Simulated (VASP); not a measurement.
# H2SO3 in VASP: notebook

The runs below take H2SO3 through single point, with r2SCAN+D3(BJ).

Program: VASP 6.6.1. These are calculated values, not measurements. Logs are shortened: lines on timing, memory, paths and dates and some standing lists are left out, and cuts for length are marked.

## (1) The cell of the first run

The cell holds a disordered packing, 18 atoms: a = 7.402 Å, b = 7.402 Å, c = 7.402 Å, α = 90.00°, β = 90.00°, γ = 90.00°.

## (2) Single point, r2SCAN+D3(BJ)

POSCAR

```
H2SO3
1.0
    7.4022880000      0.0000000000      0.0000000000
    0.0000000000      7.4022880000      0.0000000000
    0.0000000000      0.0000000000      7.4022880000
S O H
3 9 6
Direct
    0.4026457765      0.2485988116      0.1551142025
    0.6625113749      0.3189284178      0.6015707576
    0.8928320541      0.7121716961      0.1410104551
    0.5869131274      0.2683764804      0.0776651760
    0.3563627895      0.0673440428      0.2262813876
    0.6324801197      0.1230970749      0.6065557028
    0.5225276293      0.4238149070      0.5223925359
    0.8158153263      0.5645146474      0.2379399451
    0.8478054353      0.8979791113      0.1960474923
    0.6566483228      0.7003240079      0.8704335741
    0.3925137741      0.6505961400      0.2210532743
    0.9995963410      0.2329955279      0.0498494520
    0.6197273059      0.7679787655      0.7747199244
    0.5775916852      0.7294501376      0.9665389944
    0.3731413855      0.7715587397      0.2525705566
    0.4810539660      0.6393158440      0.3158212704
    0.9737935082      0.1055349373      0.0695460647
    0.8845778494      0.2967055591      0.0415006820
```

INCAR.step1

```
PREC = Accurate
ENCUT = 580
ISMEAR = -1
SIGMA = 0.002
LREAL = False
LASPH = True
NELM = 120
NBANDS = 54
GGA = PE
ALGO = Normal
EDIFF = 1E-5
LWAVE = True
LCHARG = False
GGA_COMPAT = False
```

INCAR.step2

```
PREC = Accurate
ENCUT = 580
EDIFF = 1E-6
ISMEAR = -1
SIGMA = 0.002
LREAL = False
LASPH = True
NELM = 120
ALGO = Normal
ISIF = 2
LWAVE = False
LCHARG = False
METAGGA = R2SCAN
LMIXTAU = True
IVDW = 12
VDW_S6 = 1.0
VDW_S8 = 0.78981345
VDW_A1 = 0.49484001
VDW_A2 = 5.73083694
NBANDS = 54
ISTART = 1
GGA_COMPAT = False
```

KPOINTS

```
regular mesh
0
Gamma
  1 1 1
```

Potentials or basis: VASP PAW PBE potentials, release 64 (S, O, H).

Run with:

```console
cat potpaw_PBE.64/S/POTCAR potpaw_PBE.64/O/POTCAR potpaw_PBE.64/H/POTCAR > POTCAR
cp INCAR.step1 INCAR
mpirun -np 1 vasp_gam > vasp.out
cp INCAR.step2 INCAR
mpirun -np 1 vasp_gam > vasp.out
```

OUTCAR:

```text
PREC = Accurate
   ENCUT = 580
   EDIFF = 1E-6
   ISMEAR = -1
   LREAL = False
   LASPH = True
   NELM = 120
   ISIF = 2
   METAGGA = R2SCAN
   IVDW = 12
   ISTART = 1
 IVDW          = 12

 ion  position               nearest neighbor table
   1  0.403  0.249  0.155-   5 1.48   4 1.49
   2  0.663  0.319  0.602-   7 1.42   6 1.47
   3  0.893  0.712  0.141-   8 1.43   9 1.47
   4  0.587  0.268  0.078-   1 1.49
   5  0.356  0.067  0.226-   1 1.48
   6  0.632  0.123  0.607-   2 1.47
   7  0.523  0.424  0.522-   2 1.42
   8  0.816  0.565  0.238-   3 1.43
   9  0.848  0.898  0.196-   3 1.47
  10  0.657  0.700  0.870-  13 0.91  14 0.95
  11  0.393  0.651  0.221-  15 0.94  16 0.96
  12  1.000  0.233  0.050-  17 0.97  18 0.98
  13  0.620  0.768  0.775-  10 0.91
  14  0.578  0.729  0.967-  10 0.95
  15  0.373  0.772  0.253-  11 0.94
  16  0.481  0.639  0.316-  11 0.96
  17  0.974  0.106  0.070-  12 0.97
  18  0.885  0.297  0.042-  12 0.98

  LATTYP: Found a simple cubic cell.
 ALAT       =     7.4022880000

  Lattice vectors:

 A1 = (   7.4022880000,   0.0000000000,   0.0000000000)
 A2 = (   0.0000000000,   7.4022880000,   0.0000000000)
 A3 = (   0.0000000000,   0.0000000000,   7.4022880000)

Analysis of symmetry for initial positions (statically):
=====================================================================
 Subroutine PRICEL returns:
 Original cell was already a primitive cell.

 Routine SETGRP: Setting up the symmetry group for a
 simple cubic supercell.

 Subroutine GETGRP returns: Found  1 space group operations
 (whereof  1 operations were pure point group operations)
 out of a pool of 48 trial point group operations.

The static configuration has the point symmetry C_1 .

Analysis of symmetry for dynamics (positions and initial velocities):
=====================================================================
 Subroutine PRICEL returns:
 Original cell was already a primitive cell.

 Routine SETGRP: Setting up the symmetry group for a
 simple cubic supercell.

 Subroutine GETGRP returns: Found  1 space group operations
 (whereof  1 operations were pure point group operations)
 out of a pool of 48 trial point group operations.

The dynamic configuration has the point symmetry C_1 .

 Subroutine INISYM returns: Found  1 space group operations
 (whereof  1 operations are pure point group operations),
 and found     1 'primitive' translations

----------------------------------------------------------------------------------------

                                     Primitive cell

  volume of cell :     405.6000

  direct lattice vectors                    reciprocal lattice vectors
     7.402288000  0.000000000  0.000000000     0.135093366  0.000000000  0.000000000
     0.000000000  7.402288000  0.000000000     0.000000000  0.135093366  0.000000000
     0.000000000  0.000000000  7.402288000     0.000000000  0.000000000  0.135093366

  length of vectors
     7.402288000  7.402288000  7.402288000     0.135093366  0.135093366  0.135093366

  position of ions in fractional coordinates (direct lattice)
     0.402645777  0.248598812  0.155114203
     0.662511375  0.318928418  0.601570758
     0.892832054  0.712171696  0.141010455
     0.586913127  0.268376480  0.077665176
     0.356362789  0.067344043  0.226281388
     0.632480120  0.123097075  0.606555703
[... 10 lines left out ...]
     0.973793508  0.105534937  0.069546065
     0.884577849  0.296705559  0.041500682

  ion indices of the primitive-cell ions
   primitive index   ion index
                 1           1
                 2           2
                 3           3
                 4           4
                 5           5
                 6           6
[... 10 lines left out ...]
                17          17
                18          18

----------------------------------------------------------------------------------------

 KPOINTS: regular mesh

Automatic generation of k-mesh.
 Grid dimensions read from file:
 generate k-points for:    1    1    1

 Generating k-lattice:

  Cartesian coordinates                     Fractional coordinates (reciprocal lattice)
     0.135093366  0.000000000  0.000000000     1.000000000  0.000000000  0.000000000
     0.000000000  0.135093366  0.000000000     0.000000000  1.000000000  0.000000000
     0.000000000  0.000000000  0.135093366     0.000000000  0.000000000  1.000000000

  Length of vectors
     0.135093366  0.135093366  0.135093366

  Shift w.r.t. Gamma in fractional coordinates (k-lattice)
     0.000000000  0.000000000  0.000000000

 Subroutine IBZKPT returns following result:
 ===========================================

 Found      1 irreducible k-points:

 Following reciprocal coordinates:
            Coordinates               Weight
  0.000000  0.000000  0.000000      1.000000
   k-points           NKPTS =      1   k-points in BZ     NKDIM =      1   number of bands    NBANDS=     54
   number of dos      NEDOS =    301   number of ions     NIONS =     18
   total plane-waves  NPLWV = 216000
   dimension x,y,z NGX =    60 NGY =   60 NGZ =   60
   dimension x,y,z NGXF=   120 NGYF=  120 NGZF=  120
   ions per type =               3   9   6
   NGX,Y,Z   is equivalent  to a cutoff of  13.48, 13.48, 13.48 a.u.
   NGXF,Y,Z  is equivalent  to a cutoff of  26.95, 26.95, 26.95 a.u.
 SYSTEM =  unknown system
   PREC   = accura    normal or accurate (medium, high low for compatibility)
   ISTART =      1    job   : 0-new  1-cont  2-samecut
   ICHARG =      0    charge: 1-file 2-atom 10-const
   ISPIN  =      1    spin polarized calculation?
   LNONCOLLINEAR =      F non collinear calculations
   LSORBIT =      F    spin-orbit coupling
   LASPH  =      T    aspherical Exc in radial PAW
   ENCUT  =  580.0 eV  42.63 Ry    6.53 a.u.  14.54 14.54 14.54*2*pi/ulx,y,z
   NELM   =    120;   NELMIN=  2; NELMDL=  0     # of ELM steps
   EDIFF  = 0.1E-05   stopping-criterion for ELM
   LREAL  =      F    real-space projection
   EDIFFG = 0.1E-04   stopping-criterion for IOM
   NSW    =      0    number of steps for IOM
   IBRION =     -1    ionic relax: 0-MD 1-quasi-New 2-CG
   NFREE  =      0    steps in history (QN), initial steepest desc. (CG)
   ISIF   =      2    stress and relaxation
   ISYM   =      2    0-nonsym 1-usesym 2-fastsym
   POTIM  = 0.5000    time-step for ionic-motion
   TEBEG  =    0.0;   TEEND  =   0.0 temperature during run
   PSTRESS=    0.0 pullay stress
   NELECT =      78.0000    total number of electrons
   NUPDOWN=      -1.0000    fix difference up-down
   EMIN   =  10.00;   EMAX   =-10.00  energy-range for DOS
   EFERMI =   0.00;   METHOD = LEGACY
   ISMEAR =    -1;   SIGMA  =   0.00  broadening in eV -4-tet -1-fermi 0-gaus
   EFERMI_NEDOS =   21; number of points for ismear=-14 and -15
   IALGO  =     38    algorithm
   IMIX   =      4    mixing-type and parameters
     AMIX     =   0.40;   BMIX     =  1.00
     AMIX_MAG =   1.60;   BMIX_MAG =  1.00
  volume/ion in A,a.u.               =      22.53       152.06
  Fermi-wavevector in a.u.,A,eV,Ry     =   0.944946  1.785689 12.148958  0.892923
  Thomas-Fermi vector in A             =   2.072800
   LORBIT       =      0    0 simple, 1 ext, 2 COOP (PROOUT), +10 PAW based schemes
   METAGGA = R2SCAN    functional components
   LHFCALC =     F    Hartree Fock is set to
   AEXX    =    0.0000 exact exchange contribution
   IVDW    =    12    specifies the selected vdW correction
   LEPSILON=     F    determine dielectric tensor
   LRPA    =     F    only Hartree local field effects (RPA)
 non-spin polarized calculation
  energy-cutoff  :      580.00
  volume of cell :      405.60
 maximum number of plane-waves:      6483
 NGX is ok and might be reduce to    60

 number of electron      77.9999989 magnetization

 Free energy of the ion-electron system (eV)
  ---------------------------------------------------
  ext. energy  EPLUGINS =         0.00000000
  ---------------------------------------------------
  free energy    TOTEN  =      -115.49243509 eV

  energy without entropy =     -115.49243509  energy(sigma->0) =     -115.49243509

 E-fermi :  -3.9187     XC(G=0):  -5.5455

 val. band max:       -4.0293190350   @ k =   0.0000   0.0000   0.0000
 cond. band min:      -1.5531905007   @ k =   0.0000   0.0000   0.0000
 fundamental gap:      2.4761285344
 Fermi energy:        -3.9187156218

 k-point     1 :       0.0000    0.0000    0.0000
  band No.  band energies     occupation
      1     -27.3481      2.00000
      2     -27.0426      2.00000
      3     -26.4271      2.00000
      4     -24.6867      2.00000
      5     -24.6495      2.00000
      6     -24.5272      2.00000
[... 43 lines left out ...]
     50       4.5719      0.00000
     51       5.0416      0.00000
 [bands above 51 left out]

------------------------ aborting loop because EDIFF is reached ----------------------------------------

 Edisp (eV)   -0.38104

 E8    (eV) :    -0.0762

  FORCE on cell =-STRESS in cart. coord.  units (eV):
  Direction    XX          YY          ZZ          XY          YZ          ZX
  --------------------------------------------------------------------------------------
  -------------------------------------------------------------------------------------
  Total      -2.68005    -5.91638     0.52653    -2.83034    -1.38164     2.47890
  in kB     -10.58658   -23.37053     2.07986   -11.18023    -5.45768     9.79202
  external pressure =      -10.63 kB  Pullay stress =        0.00 kB

 VOLUME and BASIS-vectors are now :
 -----------------------------------------------------------------------------
  energy-cutoff  :      580.00
  volume of cell :      405.60
      direct lattice vectors                 reciprocal lattice vectors
     7.402288000  0.000000000  0.000000000     0.135093366  0.000000000  0.000000000
     0.000000000  7.402288000  0.000000000     0.000000000  0.135093366  0.000000000
     0.000000000  0.000000000  7.402288000     0.000000000  0.000000000  0.135093366

 POSITION                                       TOTAL-FORCE (eV/Angst)
 -----------------------------------------------------------------------------------
      2.98050      1.84020      1.14820         1.511865     -1.737659     -0.144477
      4.90410      2.36080      4.45300         0.300366     -2.404209      0.424944
      6.60900      5.27170      1.04380         0.447287      1.858632     -0.088814
      4.34450      1.98660      0.57490        -2.261714     -0.232462      0.855173
      2.63790      0.49850      1.67500         0.534299      1.814703     -0.807620
      4.68180      0.91120      4.48990         0.404122      1.706471      0.094965
[... 10 lines left out ...]
      7.20830      0.78120      0.51480        -0.313086      0.588878      0.063646
      6.54790      2.19630      0.30720         0.313277     -0.601000      0.210979
 -----------------------------------------------------------------------------------
    total drift:                               -0.002884     -0.001272     -0.000365

  FREE ENERGIE OF THE ION-ELECTRON SYSTEM (eV)
  ---------------------------------------------------
  free  energy   TOTEN  =      -115.8734739057 eV

  energy  without entropy=     -115.8734739057  energy(sigma->0) =     -115.87347391
```

Wall time 4.5 min (1 thread of Intel Xeon (Emerald Rapids), shared host); peak memory 0.54 GiB.

What came out:

* Free energy: -115.8735 eV
* Pressure: -1.1 GPa
* Largest force: 3.578 eV/Å
* Dispersion energy per atom: -0.021 eV

Forces in eV/Å, atoms in the order of the input:
```
S    1.512 -1.738 -0.144
S    0.300 -2.404  0.425
S    0.447  1.859 -0.089
O   -2.262 -0.232  0.855
O    0.534  1.815 -0.808
O    0.404  1.706  0.095
O   -0.609  0.637 -0.380
O   -0.433 -0.085  0.397
O    0.224 -1.810 -0.280
O    1.602 -2.219  1.926
O    0.746 -0.785  0.070
O    0.068  0.089 -0.217
H   -0.840  2.068 -2.797
H   -1.029  0.018  0.960
H   -1.263  2.471 -0.428
H    0.598 -1.377  0.139
H   -0.313  0.589  0.064
H    0.313 -0.601  0.211
```

Levels at points of the mesh, in eV from the Fermi level:
```tsv
k point	band 35	band 36	band 37	band 38	band 39	band 40	band 41	band 42	band 43	band 44
(0.00, 0.00, 0.00)	-1.46	-1.18	-1.04	-0.83	-0.11	2.37	2.71	2.98	5.96	7.07
```

Caveat: the k points lie up to 0.85 Å⁻¹ apart, too coarse for converged energies, forces and pressures; the atoms stand as in a frame of molecular dynamics; the PAW data sets were made with another functional, which shifts forces and pressure a little.

## (3) Single point, r2SCAN+D3(BJ)

POSCAR

```
H2SO3
1.0
    7.4022880000      0.0000000000      0.0000000000
    0.0000000000      7.4022880000      0.0000000000
    0.0000000000      0.0000000000      7.4022880000
S O H
3 9 6
Direct
    0.3882583331      0.2571502217      0.1624903003
    0.6678205441      0.3288172522      0.6191328951
    0.8853343723      0.7052278971      0.1448876347
    0.5602727157      0.2953276068      0.0747066312
    0.3569707096      0.0662768052      0.2101917677
    0.6545003383      0.1345124643      0.6418420899
    0.5301604045      0.4129398910      0.5065866121
    0.8149237101      0.5487087236      0.2395205374
    0.8559920933      0.8880902770      0.2047745238
    0.6477997073      0.7059303826      0.9141768059
    0.3976878500      0.6758991274      0.1981144208
    1.0022441710      0.2217422505      0.0417978874
    0.6295485936      0.7412032604      0.7974561379
    0.5417379059      0.7070111295      0.9949356199
    0.3656301943      0.7975912313      0.1969255992
    0.4263546622      0.6709817289      0.3256560674
    0.9766709969      0.0904585177      0.0599949637
    0.8913325177      0.2766577037     -0.0049579265
```

INCAR.step1

```
  PREC = Accurate
  ENCUT = 580
  ISMEAR = -1
  SIGMA = 0.02
  LREAL = F
  LASPH = T
  NELM = 120
  NBANDS = 54
  GGA = PE
  ALGO = Normal
  EDIFF = 1E-5
  LWAVE = T
  LCHARG = F
  GGA_COMPAT = F
```

INCAR.step2

```
  PREC = Accurate
  ENCUT = 580
  EDIFF = 1E-6
  ISMEAR = -1
  SIGMA = 0.02
  LREAL = F
  LASPH = T
  NELM = 120
  ALGO = Normal
  ISIF = 2
  LWAVE = F
  LCHARG = T
  METAGGA = R2SCAN
  LMIXTAU = T
  IVDW = 12
  VDW_S6 = 1.0
  VDW_S8 = 0.78981345
  VDW_A1 = 0.49484001
  VDW_A2 = 5.73083694
  LELF = T
  LVHAR = T
  NBANDS = 54
  ISTART = 1
  GGA_COMPAT = F
```

KPOINTS

```
Automatic mesh
0
Gamma
  1 1 1
```

Potentials or basis: VASP PAW PBE potentials, release 64 (S, O, H).

Run with:

```console
cat potpaw_PBE.64/S/POTCAR potpaw_PBE.64/O/POTCAR potpaw_PBE.64/H/POTCAR > POTCAR
cp INCAR.step1 INCAR
mpirun -np 1 vasp_gam > vasp.out
cp INCAR.step2 INCAR
mpirun -np 1 vasp_gam > vasp.out
```

Wall time 3.7 min (1 thread of Intel Xeon 8481C, shared host); peak memory 0.54 GiB.

It converged, with:

```
Free energy                : -115.9886 eV
Pressure                   : -1.3 GPa
Largest force              : 3.519 eV/Å
Dispersion energy per atom : -0.021 eV
```

Forces on the atoms (eV/Å):
```
S    0.860 -1.477 -0.163
S   -0.932 -0.839 -0.604
S    0.706 -1.010 -0.488
O   -1.133 -0.240  0.356
O    0.129  1.546 -0.368
O    0.210  1.082  0.004
O    0.671 -0.234  0.688
O    0.043  1.397  0.080
O   -0.373 -0.361  0.566
O    0.414 -1.270  3.256
O    0.353 -1.424  0.530
O   -0.326 -0.988 -0.264
H   -0.860  1.179 -2.724
H    0.271 -0.100 -0.560
H   -0.839  2.541 -0.682
H    0.434 -0.872 -0.011
H   -0.066  1.586 -0.108
H    0.437 -0.518  0.494
```

Stress tensor (GPa, compression positive):
```
-1.24 -0.72  0.55
-0.72 -2.65  0.37
 0.55  0.37 -0.12
```

Levels at points of the mesh, in eV from the Fermi level:
| k point | band 36 | band 37 | band 38 | band 39 | band 40 | band 41 | band 42 | band 43 |
| --- | --- | --- | --- | --- | --- | --- | --- | --- |
| (0.00, 0.00, 0.00) | -1.61 | -1.46 | -0.84 | -0.59 | 1.89 | 2.44 | 3.23 | 5.54 |

Caveat: the k points lie up to 0.85 Å⁻¹ apart, too coarse for converged energies, forces and pressures; the PAW data sets were made with another functional, which shifts forces and pressure a little.

(Continued in part 2 of 2.)
